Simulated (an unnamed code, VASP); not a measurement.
## Two plane-wave programs on BaTiO3

```
Ba Ti O
1.0
     2.86317    1.65305    2.35650
    -2.86317    1.65305    2.35650
     0.00000   -3.30611    2.35650
Ba Ti O
1 1 3
Direct
  0.99460 0.99460 0.99460
  0.48035 0.48035 0.48035
  0.51120 0.51120 0.02185
  0.02185 0.51120 0.51120
  0.51120 0.02185 0.51120
```

Alike in both runs: task relaxation of cell and atoms; functional PBEsol; k mesh 9 × 9 × 9; occupations gaussian, width 0.02 eV; no spin polarisation.

|  | VASP | unnamed code |
| --- | --- | --- |
| version | VASP 6.6.1 | unnamed code |
| potentials or method | VASP PAW PBE potentials, release 64 (Ba_sv, Ti_sv, O) | scalar-relativistic, plane waves, PAW |
| plane-wave cutoff (eV) | 600 | 420 |
| valence electrons in the cell | 40 | 40 |

The unnamed code gave:

```
gap on the k mesh at the Fermi level, each at its own relaxed structure (eV)  : 2.35
relaxed volume (Å³/atom)                                                      : 12.69
relaxed length of the cell vector where the two differ most in proportion (Å) : 3.989
```

Q: Which values does VASP return?

A: gap on the k mesh at the Fermi level, each at its own relaxed structure (eV): 2.32; relaxed volume (Å³/atom): 12.84; relaxed length of the cell vector where the two differ most in proportion (Å): 4.004.

VASP's potentials were made for PBE, not for PBEsol.

Spin-orbit coupling is off throughout.

Run times:

|  | VASP | unnamed code |
| --- | --- | --- |
| wall time | not given | 157 s |
| run on | 1 core | 2 threads |
| processor | virtual AMD Turin | Arm Neoverse N1 |
| launch command | `mpirun -np 1 vasp_std > vasp.out` | `dft run input.yaml --threads 2 --pin off --max-ram 5120MiB --backend cpu --events-out ev --progress --plain --runs-dir out` |

Each run was timed once on a shared host, so it is rough. The unnamed code's time covers its whole relaxation, of 10 steps. The unnamed code was a development build. These times show the scale of the cost.
